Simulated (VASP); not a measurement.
# KTaO3 in VASP: a series of runs

KTaO3 is run at these levels: LDA; tasks: electric field gradients.

Program: VASP 6.6.1. These are calculated values, not measurements. Logs are shortened: lines on timing, memory, paths and dates and some standing lists are left out, and cuts for length are marked.

## 1. The cell of the first run

Symmetry: P4/mmm, No. 123, tetragonal system. The conventional cell has a = 4.028 Å, b = 4.028 Å, c = 3.988 Å, α = 90.00°, β = 90.00°, γ = 90.00°. Within 3.7 Å of K (site symmetry 4/mmm) lie 12 O at 2.83 to 2.85 Å and 8 Ta at 3.48 Å. Ta (site symmetry 4/mmm) has 6 O at 1.99 to 2.01 Å within 2.6 Å. Within 2.7 Å of O (site symmetry mmm) lie 2 Ta at 2.01 Å. Within 2.6 Å of O (site symmetry 4/mmm) lie 2 Ta at 1.99 Å.

## 2. Electric field gradients, LDA (equal xx and yy strain of +1 %)

Input file INCAR:

```
SYSTEM = KTaO3
  ALGO = Normal
  EDIFF = 1E-8
  ENCUT = 520
  GGA_COMPAT = .False.
  ISIF = 2
  ISMEAR = -1
  LASPH = .True.
  LCHARG = .False.
  LEFG = .True.
  LREAL = .False.
  LWAVE = .False.
  NBANDS = 27
  NELM = 120
  PREC = Accurate
  SIGMA = 0.01
```

Input file KPOINTS:

```
k-points
0
Gamma
  5 5 5
  0 0 0
```

Input file POSCAR:

```
KTaO3
1.0
    4.0281830000      0.0000000000      0.0000000000
    0.0000000000      4.0281830000      0.0000000000
    0.0000000000      0.0000000000      3.9883000000
K Ta O
1 1 3
Direct
    0.5000000000      0.5000000000      0.5000000000
    0.0000000000      0.0000000000      0.0000000000
    0.5000000000      0.0000000000      0.0000000000
    0.0000000000      0.5000000000      0.0000000000
    0.0000000000      0.0000000000      0.5000000000
```

Potentials or basis: VASP PAW LDA potentials, release 64 (K_sv, Ta_pv, O).

On the command line:

```bash
$ cat potpaw_LDA.64/K_sv/POTCAR potpaw_LDA.64/Ta_pv/POTCAR potpaw_LDA.64/O/POTCAR > POTCAR
$ mpirun -np 1 vasp_std > vasp.out
```

OUTCAR:

```text
SYSTEM = KTaO3
   EDIFF = 1E-8
   ENCUT = 520
   ISIF = 2
   ISMEAR = -1
   LASPH = .True.
   LREAL = .False.
   NELM = 120
   PREC = Accurate

 ion  position               nearest neighbor table
   1  0.500  0.500  0.500-   3 2.83   4 2.83   3 2.83   4 2.83   3 2.83   3 2.83   4 2.83   4 2.83
                             5 2.85   5 2.85   5 2.85   5 2.85   2 3.48   2 3.48   2 3.48   2 3.48
   2  0.000  0.000  0.000-   5 1.99   5 1.99   3 2.01   4 2.01   4 2.01   3 2.01   1 3.48   1 3.48
                             1 3.48   1 3.48   1 3.48   1 3.48   1 3.48   1 3.48
   3  0.500  0.000  0.000-   2 2.01   2 2.01   1 2.83   1 2.83   1 2.83   1 2.83
   4  0.000  0.500  0.000-   2 2.01   2 2.01   1 2.83   1 2.83   1 2.83   1 2.83
   5  0.000  0.000  0.500-   2 1.99   2 1.99   1 2.85   1 2.85   1 2.85   1 2.85

  LATTYP: Found a simple tetragonal cell.
 ALAT       =     4.0281830000
 C/A-ratio  =     0.9900990099

  Lattice vectors:

 A1 = (   4.0281830000,   0.0000000000,   0.0000000000)
 A2 = (   0.0000000000,   4.0281830000,   0.0000000000)
 A3 = (   0.0000000000,   0.0000000000,   3.9883000000)

Analysis of symmetry for initial positions (statically):
=====================================================================
 Subroutine PRICEL returns:
 Original cell was already a primitive cell.

 Routine SETGRP: Setting up the symmetry group for a
 simple tetragonal supercell.

 Subroutine GETGRP returns: Found 16 space group operations
 (whereof 16 operations were pure point group operations)
 out of a pool of 16 trial point group operations.

The static configuration has the point symmetry D_4h.

Analysis of symmetry for dynamics (positions and initial velocities):
=====================================================================
 Subroutine PRICEL returns:
 Original cell was already a primitive cell.

 Routine SETGRP: Setting up the symmetry group for a
 simple tetragonal supercell.

 Subroutine GETGRP returns: Found 16 space group operations
 (whereof 16 operations were pure point group operations)
 out of a pool of 16 trial point group operations.

The dynamic configuration has the point symmetry D_4h.

 Subroutine INISYM returns: Found 16 space group operations
 (whereof 16 operations are pure point group operations),
 and found     1 'primitive' translations

----------------------------------------------------------------------------------------

                                     Primitive cell

  volume of cell :      64.7152

  direct lattice vectors                    reciprocal lattice vectors
     4.028183000  0.000000000  0.000000000     0.248250886  0.000000000  0.000000000
     0.000000000  4.028183000  0.000000000     0.000000000  0.248250886  0.000000000
     0.000000000  0.000000000  3.988300000     0.000000000  0.000000000  0.250733395

  length of vectors
     4.028183000  4.028183000  3.988300000     0.248250886  0.248250886  0.250733395

  position of ions in fractional coordinates (direct lattice)
     0.500000000  0.500000000  0.500000000
     0.000000000  0.000000000  0.000000000
     0.500000000  0.000000000  0.000000000
     0.000000000  0.500000000  0.000000000
     0.000000000  0.000000000  0.500000000

  ion indices of the primitive-cell ions
   primitive index   ion index
                 1           1
                 2           2
                 3           3
                 4           4
                 5           5

----------------------------------------------------------------------------------------

 KPOINTS: k-points

Automatic generation of k-mesh.
 Grid dimensions read from file:
 generate k-points for:    5    5    5

 Generating k-lattice:

  Cartesian coordinates                     Fractional coordinates (reciprocal lattice)
[... 42 lines left out ...]
   NGXF,Y,Z  is equivalent  to a cutoff of  24.76, 24.76, 25.01 a.u.
 SYSTEM =  KTaO3
   PREC   = accura    normal or accurate (medium, high low for compatibility)
   ISTART =      0    job   : 0-new  1-cont  2-samecut
   ICHARG =      2    charge: 1-file 2-atom 10-const
   ISPIN  =      1    spin polarized calculation?
   LNONCOLLINEAR =      F non collinear calculations
   LSORBIT =      F    spin-orbit coupling
   LASPH  =      T    aspherical Exc in radial PAW
   ENCUT  =  520.0 eV  38.22 Ry    6.18 a.u.   7.49  7.49  7.42*2*pi/ulx,y,z
   NELM   =    120;   NELMIN=  2; NELMDL= -5     # of ELM steps
   EDIFF  = 0.1E-07   stopping-criterion for ELM
   LREAL  =      F    real-space projection
   EDIFFG = 0.1E-06   stopping-criterion for IOM
   NSW    =      0    number of steps for IOM
   IBRION =     -1    ionic relax: 0-MD 1-quasi-New 2-CG
   NFREE  =      0    steps in history (QN), initial steepest desc. (CG)
   ISIF   =      2    stress and relaxation
   ISYM   =      2    0-nonsym 1-usesym 2-fastsym
   POTIM  = 0.5000    time-step for ionic-motion
   TEBEG  =    0.0;   TEEND  =   0.0 temperature during run
   PSTRESS=    0.0 pullay stress
   NELECT =      38.0000    total number of electrons
   NUPDOWN=      -1.0000    fix difference up-down
   EMIN   =  10.00;   EMAX   =-10.00  energy-range for DOS
   EFERMI =   0.00;   METHOD = LEGACY
   ISMEAR =    -1;   SIGMA  =   0.01  broadening in eV -4-tet -1-fermi 0-gaus
   EFERMI_NEDOS =   21; number of points for ismear=-14 and -15
   IALGO  =     38    algorithm
   IMIX   =      4    mixing-type and parameters
     AMIX     =   0.40;   BMIX     =  1.00
     AMIX_MAG =   1.60;   BMIX_MAG =  1.00
  volume/ion in A,a.u.               =      12.94        87.34
  Fermi-wavevector in a.u.,A,eV,Ry     =   1.370884  2.590595 25.569732  1.879322
  Thomas-Fermi vector in A             =   2.496630
   LORBIT       =      0    0 simple, 1 ext, 2 COOP (PROOUT), +10 PAW based schemes
   GGA     = CA    functional components
   LHFCALC =     F    Hartree Fock is set to
   AEXX    =    0.0000 exact exchange contribution
   IVDW    =     0    specifies the selected vdW correction
   LEPSILON=     F    determine dielectric tensor
   LRPA    =     F    only Hartree local field effects (RPA)
 non-spin polarized calculation
  energy-cutoff  :      520.00
  volume of cell :       64.72
 maximum number of plane-waves:      1767
 NGX is ok and might be reduce to    30

 number of electron      37.9999979 magnetization

 Free energy of the ion-electron system (eV)
  ---------------------------------------------------
  ext. energy  EPLUGINS =         0.00000000
  ---------------------------------------------------
  free energy    TOTEN  =       -44.98275147 eV

  energy without entropy =      -44.98275147  energy(sigma->0) =      -44.98275147

 E-fermi :   1.5305     XC(G=0): -11.3281

 val. band max:        1.2762578425   @ k =   0.4000   0.4000   0.4000
 cond. band min:       3.3528580485   @ k =   0.0000   0.0000   0.0000
 fundamental gap:      2.0766002060
 Fermi energy:         1.5304830253

 k-point     1 :       0.0000    0.0000    0.0000
  band No.  band energies     occupation
      1     -32.6297      2.00000
      2     -32.6133      2.00000
      3     -32.6133      2.00000
      4     -25.5025      2.00000
      5     -15.8070      2.00000
      6     -15.1066      2.00000
[... 529 lines left out ...]
     26      12.2115      0.00000
     27      12.9569      0.00000

------------------------ aborting loop because EDIFF is reached ----------------------------------------

  FORCE on cell =-STRESS in cart. coord.  units (eV):
  Direction    XX          YY          ZZ          XY          YZ          ZX
  --------------------------------------------------------------------------------------
  -------------------------------------------------------------------------------------
  Total       -3.7605198     -3.7605198     -2.3609894      0.0000000     -0.0000000      0.0000000
  in kB      -93.1005521    -93.1005521    -58.4518715      0.0000000     -0.0000000      0.0000000
  external PRESSURE =     -81.5509919 kB  Pullay stress =       0.0000000 kB

 VOLUME and BASIS-vectors are now :
 -----------------------------------------------------------------------------
  energy-cutoff  :      520.00
  volume of cell :       64.72
      direct lattice vectors                 reciprocal lattice vectors
     4.028183000  0.000000000  0.000000000     0.248250886  0.000000000  0.000000000
     0.000000000  4.028183000  0.000000000     0.000000000  0.248250886  0.000000000
     0.000000000  0.000000000  3.988300000     0.000000000  0.000000000  0.250733395

 POSITION                                       TOTAL-FORCE (eV/Angst)
 -----------------------------------------------------------------------------------
      2.01409      2.01409      1.99415         0.000000      0.000000      0.000000
      0.00000      0.00000      0.00000         0.000000      0.000000      0.000000
      2.01409      0.00000      0.00000         0.000000      0.000000      0.000000
      0.00000      2.01409      0.00000         0.000000      0.000000      0.000000
      0.00000      0.00000      1.99415         0.000000      0.000000      0.000000
 -----------------------------------------------------------------------------------
    total drift:                                0.000000     -0.000000      0.000000

  FREE ENERGIE OF THE ION-ELECTRON SYSTEM (eV)
  ---------------------------------------------------
  free  energy   TOTEN  =       -44.9827514681 eV

  energy  without entropy=      -44.9827514681  energy(sigma->0) =      -44.98275147

 Electric field gradients (V/A^2)
---------------------------------------------------------------------
 ion       V_xx      V_yy      V_zz      V_xy      V_xz      V_yz
---------------------------------------------------------------------
   1       0.485     0.485    -0.969    -0.000    -0.000     0.000
   2      27.121    27.121   -54.243     0.000     0.000    -0.000
   3      19.688    -8.529   -11.159     0.000     0.000     0.000
   4      -8.529    19.688   -11.159    -0.000     0.000    -0.000
   5      -6.810    -6.810    13.620     0.000     0.000    -0.000
---------------------------------------------------------------------

 Electric field gradients after diagonalization (V/A^2)
 (convention: |V_zz| > |V_xx| > |V_yy|)
----------------------------------------------------------------------
 ion       V_xx      V_yy      V_zz     asymmetry (V_yy - V_xx)/ V_zz
----------------------------------------------------------------------
   1       0.485     0.485    -0.969       0.000
   2      27.121    27.121   -54.243       0.000
   3     -11.159    -8.529    19.688       0.134
   4     -11.159    -8.529    19.688       0.134
   5      -6.810    -6.810    13.620       0.000
----------------------------------------------------------------------

           NMR quadrupolar parameters

 Cq : quadrupolar parameter    Cq=e*Q*V_zz/h
 eta: asymmetry parameters     (V_yy - V_xx)/ V_zz
 Q  : nuclear electric quadrupole moment in mb (millibarn)
----------------------------------------------------------------------
 ion       Cq(MHz)       eta       Q (mb)
----------------------------------------------------------------------
   1      -0.002       0.000       1.000
   2      -0.131       0.000       1.000
   3       0.048       0.134       1.000
   4       0.048       0.134       1.000
   5       0.033       0.000       1.000
----------------------------------------------------------------------
```

Run time: 35 s. Hardware: 1 thread of Intel Xeon 8481C, shared host; peak memory 0.17 GiB.

What came out:

```
Free energy                             : -44.9828 eV
Pressure                                : -8.2 GPa
Band gap on the k mesh                  : 2.08 eV (least direct gap 2.59 eV)
Largest electric field gradient by atom : K -1.0; Ta -54.2; O +19.7, +13.6 (each value once) V/Å²
```

Stress tensor (GPa, compression positive):
```
-9.31  0.00  0.00
 0.00 -9.31  0.00
 0.00  0.00 -5.85
```

Levels at points of the mesh, in eV from the valence-band top:
| k point | band 16 | band 17 | band 18 | band 19 | band 20 | band 21 | band 22 | band 23 |
| --- | --- | --- | --- | --- | --- | --- | --- | --- |
| (0.00, 0.00, 0.00) | -0.90 | -0.53 | -0.53 | -0.52 | 2.08 | 2.09 | 2.09 | 6.31 |

Electric field gradients, principal values (V/Å²):
| atom | least | middle | greatest (by size) |
| --- | --- | --- | --- |
| 1 K | 0.485 | 0.485 | -0.969 |
| 2 Ta | 27.121 | 27.121 | -54.243 |
| 3 O | -8.529 | -11.159 | 19.688 |
| 4 O | -8.529 | -11.159 | 19.688 |
| 5 O | -6.810 | -6.810 | 13.620 |

Caveat: the cell differs from its parent crystal (equal xx and yy strain of +1 %); the cell stands under tension; without QUAD_EFG the Cq values of the log hold for a quadrupole moment of 1 mb, not for the nuclei; spin-orbit coupling is left out, which moves the levels of the heavy elements.

## 3. Electric field gradients, LDA (equal xx and yy strain of +2 %)

Input file INCAR:

```
PREC     = Accurate       # precision mode
ENCUT    = 520            # plane-wave cutoff, eV
EDIFF    = 1E-8           # SCF threshold, eV
ISMEAR   = -1             # smearing method
SIGMA    = 0.01           # smearing width, eV
LREAL    = False          # projectors in reciprocal space
LASPH    = True           # aspherical terms in the spheres
NELM     = 120            # most SCF steps
ALGO     = Normal         # electronic algorithm
ISIF     = 2              # what is computed and relaxed
LWAVE    = False          # write WAVECAR
LCHARG   = False          # write CHGCAR
LEFG     = True         
NBANDS   = 27             # bands
GGA_COMPAT= False
```

Input file KPOINTS:

```
regular mesh
0
Gamma
  5 5 5
```

POSCAR, as its differences from that of step 2:

```diff
@@ -2,4 +2,4 @@
 1.0
-    4.0281830000      0.0000000000      0.0000000000
-    0.0000000000      4.0281830000      0.0000000000
+    4.0680660000      0.0000000000      0.0000000000
+    0.0000000000      4.0680660000      0.0000000000
     0.0000000000      0.0000000000      3.9883000000
```

Potentials or basis: VASP PAW LDA potentials, release 64 (K_sv, Ta_pv, O).

On the command line:

```bash
$ cat potpaw_LDA.64/K_sv/POTCAR potpaw_LDA.64/Ta_pv/POTCAR potpaw_LDA.64/O/POTCAR > POTCAR
$ mpirun -np 1 vasp_std > vasp.out
```

OUTCAR:

```text
PREC = Accurate
   ENCUT = 520
   EDIFF = 1E-8
   ISMEAR = -1
   LREAL = False
   LASPH = True
   NELM = 120
   ISIF = 2

 ion  position               nearest neighbor table
   1  0.500  0.500  0.500-   3 2.85   4 2.85   3 2.85   4 2.85   3 2.85   3 2.85   4 2.85   4 2.85
                             5 2.88   5 2.88   5 2.88   5 2.88   2 3.50   2 3.50   2 3.50   2 3.50
   2  0.000  0.000  0.000-   5 1.99   5 1.99   3 2.03   4 2.03   4 2.03   3 2.03   1 3.50   1 3.50
                             1 3.50   1 3.50   1 3.50   1 3.50   1 3.50   1 3.50
   3  0.500  0.000  0.000-   2 2.03   2 2.03   1 2.85   1 2.85   1 2.85   1 2.85
   4  0.000  0.500  0.000-   2 2.03   2 2.03   1 2.85   1 2.85   1 2.85   1 2.85
   5  0.000  0.000  0.500-   2 1.99   2 1.99   1 2.88   1 2.88   1 2.88   1 2.88

  LATTYP: Found a simple tetragonal cell.
 ALAT       =     4.0680660000
 C/A-ratio  =     0.9803921569

  Lattice vectors:

 A1 = (   4.0680660000,   0.0000000000,   0.0000000000)
 A2 = (   0.0000000000,   4.0680660000,   0.0000000000)
 A3 = (   0.0000000000,   0.0000000000,   3.9883000000)

Analysis of symmetry for initial positions (statically):
=====================================================================
 Subroutine PRICEL returns:
 Original cell was already a primitive cell.
[... 743 lines left out ...]
    total drift:                                0.000000     -0.000000      0.000000

  FREE ENERGIE OF THE ION-ELECTRON SYSTEM (eV)
  ---------------------------------------------------
  free  energy   TOTEN  =       -44.8918067313 eV

  energy  without entropy=      -44.8918067313  energy(sigma->0) =      -44.89180673

 Electric field gradients (V/A^2)
---------------------------------------------------------------------
 ion       V_xx      V_yy      V_zz      V_xy      V_xz      V_yz
---------------------------------------------------------------------
   1       0.892     0.892    -1.783    -0.000     0.000    -0.000
   2      52.616    52.616  -105.231     0.000    -0.000    -0.000
   3      24.505    -9.657   -14.848    -0.000    -0.000    -0.000
   4      -9.657    24.505   -14.848     0.000     0.000    -0.000
   5      -6.294    -6.294    12.589     0.000     0.000     0.000
---------------------------------------------------------------------

 Electric field gradients after diagonalization (V/A^2)
 (convention: |V_zz| > |V_xx| > |V_yy|)
----------------------------------------------------------------------
 ion       V_xx      V_yy      V_zz     asymmetry (V_yy - V_xx)/ V_zz
----------------------------------------------------------------------
   1       0.892     0.892    -1.783       0.000
   2      52.616    52.616  -105.231       0.000
   3     -14.848    -9.657    24.505       0.212
   4     -14.848    -9.657    24.505       0.212
   5      -6.294    -6.294    12.589       0.000
----------------------------------------------------------------------

           NMR quadrupolar parameters

 Cq : quadrupolar parameter    Cq=e*Q*V_zz/h
 eta: asymmetry parameters     (V_yy - V_xx)/ V_zz
 Q  : nuclear electric quadrupole moment in mb (millibarn)
----------------------------------------------------------------------
 ion       Cq(MHz)       eta       Q (mb)
----------------------------------------------------------------------
   1      -0.004       0.000       1.000
   2      -0.254       0.000       1.000
   3       0.059       0.212       1.000
   4       0.059       0.212       1.000
   5       0.030       0.000       1.000
----------------------------------------------------------------------
```

OSZICAR:

```text
N       E                     dE             d eps       ncg     rms          rms(c)
DAV:   1     0.327146086924E+03    0.32715E+03   -0.20513E+04   972   0.140E+03
DAV:   2    -0.331342248786E+02   -0.36028E+03   -0.34753E+03  1146   0.413E+02
DAV:   3    -0.528188064406E+02   -0.19685E+02   -0.19588E+02  1373   0.920E+01
DAV:   4    -0.533595990649E+02   -0.54079E+00   -0.53954E+00  1616   0.110E+01
DAV:   5    -0.533661301103E+02   -0.65310E-02   -0.65293E-02  1265   0.968E-01    0.315E+01
DAV:   6    -0.453406056935E+02    0.80255E+01   -0.34851E+01  1130   0.385E+01    0.122E+01
DAV:   7    -0.450145111972E+02    0.32609E+00   -0.22773E+00  1268   0.919E+00    0.860E+00
DAV:   8    -0.449193260892E+02    0.95185E-01   -0.49597E-01  1192   0.562E+00    0.265E+00
DAV:   9    -0.448940788792E+02    0.25247E-01   -0.45871E-02  1192   0.170E+00    0.362E-01
DAV:  10    -0.448920913409E+02    0.19875E-02   -0.18775E-02  1282   0.851E-01    0.206E-01
DAV:  11    -0.448918307324E+02    0.26061E-03   -0.20852E-03  1265   0.263E-01    0.601E-02
DAV:  12    -0.448918072457E+02    0.23487E-04   -0.10969E-04  1326   0.832E-02    0.189E-02
DAV:  13    -0.448918070392E+02    0.20650E-06   -0.11409E-05  1387   0.222E-02    0.641E-03
DAV:  14    -0.448918067575E+02    0.28166E-06   -0.17717E-06  1242   0.999E-03    0.171E-03
DAV:  15    -0.448918067314E+02    0.26104E-07   -0.13883E-07  1293   0.265E-03    0.957E-04
DAV:  16    -0.448918067313E+02    0.17235E-09   -0.13123E-08   837   0.888E-04
   1 F= -.44891807E+02 E0= -.44891807E+02  d E =-.879074E-14
```

It took 51 s on 1 thread of Intel Xeon 8481C, shared host; peak memory 0.17 GiB.

Results:

```
Free energy                             : -44.8918 eV
Pressure                                : -11.4 GPa
Band gap on the k mesh                  : 2.02 eV (least direct gap 2.54 eV)
Largest electric field gradient by atom : K -1.8; Ta -105.2; O +24.5, +12.6 (each value once) V/Å²
```

Electric field gradients, principal values (V/Å²):
```csv
atom,least,middle,greatest (by size)
1 K,0.892,0.892,-1.783
2 Ta,52.616,52.616,-105.231
3 O,-9.657,-14.848,24.505
4 O,-9.657,-14.848,24.505
5 O,-6.294,-6.294,12.589
```

Caveat: the cell differs from its parent crystal (equal xx and yy strain of +2 %); the stress differs along the axes, from -14 to -7 GPa; without QUAD_EFG the Cq values of the log hold for a quadrupole moment of 1 mb, not for the nuclei; spin-orbit coupling is left out, which moves the levels of the heavy elements.

(Continued in part 2 of 3.)
